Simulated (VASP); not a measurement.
Crystal: Fe.

```
CELL_PARAMETERS angstrom
-1.43325 1.43325 1.43325
1.43325 -1.43325 1.43325
1.43325 1.43325 -1.43325
ATOMIC_POSITIONS crystal
Fe 0.00000 0.00000 0.00000
```

```yaml
Program: VASP 6.6.1
Task: relaxation of cell and atoms
Functional: r2SCAN
Potentials_or_basis: VASP PAW PBE potentials, release 64 (Fe)
Cutoff: 660 eV
k_mesh: 15 × 15 × 15
Occupations: fermi-dirac, width 0.1 eV
Spin: no spin polarisation
```

At the start: pressure -30.3 GPa; volume 11.78 Å³/atom.

Question: Where does the relaxation end?

Answer: Over 7 steps the energy falls by 171.4 meV/atom and the volume is 10.19 Å³/atom (-13.5 %); space group Im-3m (No. 229, to 0.05 Å).

The path:
```tsv
step	energy change (eV)	largest force (eV/Å)	pressure (GPa)	volume (Å³)
1	0.0000	0.0000	-30.31	11.78
2	0.2566	0.0000	90.63	8.37
3	-0.1709	0.0000	-2.08	10.27
4	-0.1714	0.0000	-0.53	10.21
5	-0.1714	0.0000	0.32	10.18
6	-0.1714	0.0000	-0.43	10.21
7	-0.1714	0.0000	0.05	10.19
```

Final structure:
```
Fe
1.0
    -1.36587    1.36587    1.36587
     1.36587   -1.36587    1.36587
     1.36587    1.36587   -1.36587
Fe
1
Direct
  0.00000 0.00000 0.00000
```

Caveat: the PAW data sets were made with another functional, which shifts forces and pressure a little; the volume moved by -13 % from the deposited cell, more than functionals usually miss; the run has no spin polarisation.

Cost: the r2SCAN cell relaxation behind this needed 6.1 min of wall time on one MPI rank of Intel Xeon 6975P-C. Launch command: `mpirun -np 1 vasp_std > vasp.out`. The host was shared with other jobs, which can slow a run.
